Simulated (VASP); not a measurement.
A run of VASP 6.6.1 is set up as follows.

The input INCAR:

```
SYSTEM = Hf6MgO16
PREC = Accurate
ENCUT = 520
EDIFF = 1E-6
ISMEAR = -1
SIGMA = 0.01
LREAL = .FALSE.
LASPH = .TRUE.
NELM = 120
ALGO = Normal
ISIF = 2
LWAVE = .FALSE.
LCHARG = .FALSE.
GGA = PE
NBANDS = 96
GGA_COMPAT = .FALSE.
```

File KPOINTS:

```
regular mesh
0
G
  1 1 1
  0 0 0
```

File POSCAR:

```
Hf6MgO16
1.0
    0.0000000000      5.0690718900      5.1011025500
    5.2936327600      0.0000000000      5.1011025500
    5.2936327600      5.0690718900      0.0000000000
Hf Mg O
6 1 16
Direct
    0.2263271819     -0.0023710586      0.0062144741
    0.8076968846      0.9774277501      0.4783597919
    0.2157027201      0.0156349193      0.5099812373
    0.7068369487      0.5267304927     -0.0010238623
    0.2376576679      0.4733624918      0.4775411814
    0.8082549576      1.0464848972      0.9222587975
    0.2871432778      0.4984648637      0.9995529679
    0.0458563932      0.3217422671      0.0478749926
    0.5329024519      0.8799711864      0.5613094256
    0.2604095502      0.3430446854      0.8510832287
    0.9036334091      0.9771613749      0.1744954280
    0.1991188833      0.3367375242      0.3231833520
    0.5296566077      0.8946305195      0.7574499465
    0.3550340432      0.6539132901      0.1318100296
    0.8660092287      0.1248107489      0.6019060931
    0.1629502134      0.8584899946      0.3862518707
    0.6219715256      0.3598005657      0.9288763341
    0.4975717610     -0.0172848717      0.0935768748
    0.9187677021      0.6293672544      0.6832607376
    0.1124780229      0.1909771481      0.7283671323
    0.6879538891      0.7669082149      0.1052778023
    0.1315198685      0.8074557897      0.8454982333
    0.5830252326      0.3156107040      0.3880902806
```

Potentials or basis: VASP PAW PBE potentials, release 64 (Hf_pv, Mg, O).

Command:

```console
$ cat potpaw_PBE.64/Hf_pv/POTCAR potpaw_PBE.64/Mg/POTCAR potpaw_PBE.64/O/POTCAR > POTCAR
$ mpirun -np 1 vasp_gam > vasp.out
```

(1) Predict the pressure.

(2) Estimate the largest force.

## Answers

(1) 6.5 GPa.

(2) 0.234 eV/Å.

Caveat: the k points lie up to 1.06 Å⁻¹ apart, too coarse for converged energies, forces and pressures.

Time and hardware: the PBE single point behind this (23 atoms in its input) took 75 s of wall time on one MPI rank of Intel Xeon Platinum 8259CL (Skylake/Cascade Lake). The host was shared with other jobs, which can slow a run.
